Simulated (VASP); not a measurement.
A run of VASP 6.6.1:

File INCAR:

```
PREC = Accurate ; ENCUT = 520
EDIFF = 1E-6 ; ISMEAR = -1
SIGMA = 0.1 ; LREAL = False
LASPH = True ; NELM = 100
ALGO = Normal ; ISIF = 2
LWAVE = False ; LCHARG = False
GGA = PE ; NBANDS = 30
```

File KPOINTS:

```
regular mesh
0
Gamma
  3 3 3
```

POSCAR

```
CsPbBr3
1.0
    5.9404230000     -0.9455340000      0.0051100000
    0.0531980000      5.6806800000      0.6325240000
    0.6729090000     -0.6486760000      5.3357580000
Pb Cs Br
1 1 3
Direct
    0.0832237982      0.8059753888      0.9205140019
    0.6450116556      0.8064118453      0.5044046496
    0.3715280362      0.2519768642      0.0064416485
    0.8627250235      0.2264491022     -0.0008771044
    0.0705871077      0.4798511084      0.3930391816
```

Potentials or basis: VASP PAW PBE potentials, release 64 (Pb_d, Cs_sv, Br).

The run is started by

```bash
$ cat potpaw_PBE.64/Pb_d/POTCAR potpaw_PBE.64/Cs_sv/POTCAR potpaw_PBE.64/Br/POTCAR > POTCAR
$ mpirun -np 1 vasp_std > vasp.out
```

Hardware: 1 thread of AMD EPYC 9R45 96-Core Processor (Zen 5) (shared host).

Task: How long does it take, and how much memory?

Result: Wall time 57 s on 1 thread of AMD EPYC 9R45 96-Core Processor (Zen 5), with other jobs on the host, peak memory 0.29 GiB. Counts: scf iterations 16, k points 14.
